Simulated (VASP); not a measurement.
Input of a VASP 6.6.1 run:

Contents of INCAR:

```
PREC = Accurate ; ENCUT = 600
EDIFF = 1E-6 ; ISMEAR = 1
SIGMA = 1.0 ; LREAL = F
LASPH = T ; NELM = 120
ALGO = Normal ; ISIF = 2
LWAVE = F ; LCHARG = T
LELF = T ; LVHAR = T
NBANDS = 10 ; GGA_COMPAT = F
```

Contents of KPOINTS:

```
regular mesh
0
Gamma
  16 16 16
```

Contents of POSCAR:

```
Fe
1.0
   -1.3498227879      1.3498227879      1.3498227879
    1.3498227879     -1.3498227879      1.3498227879
    1.3498227879      1.3498227879     -1.3498227879
Fe
1
Direct
    0.0000000000      0.0000000000      0.0000000000
```

Potentials or basis: VASP PAW LDA potentials, release 64 (Fe).

Command:

```sh
$ cat potpaw_LDA.64/Fe/POTCAR > POTCAR
$ mpirun -np 1 vasp_std > vasp.out
```

Problem. What does it give for the band gap on the k mesh?

Solution. Zero (bands 4 and 5 overlap by 2.29 eV).

Problem. What does it give for the pressure?

Solution. 2.3 GPa.

Caveat: so wide a smearing shifts energies and pressures; the run has no spin polarisation. Spin polarisation is off, so any magnetic state and its effect on volume and gap are missing.

Run time: the LDA single point behind this took 11 s of wall time on one MPI rank of Intel Xeon 8481C. The host was shared, so the time is rough.
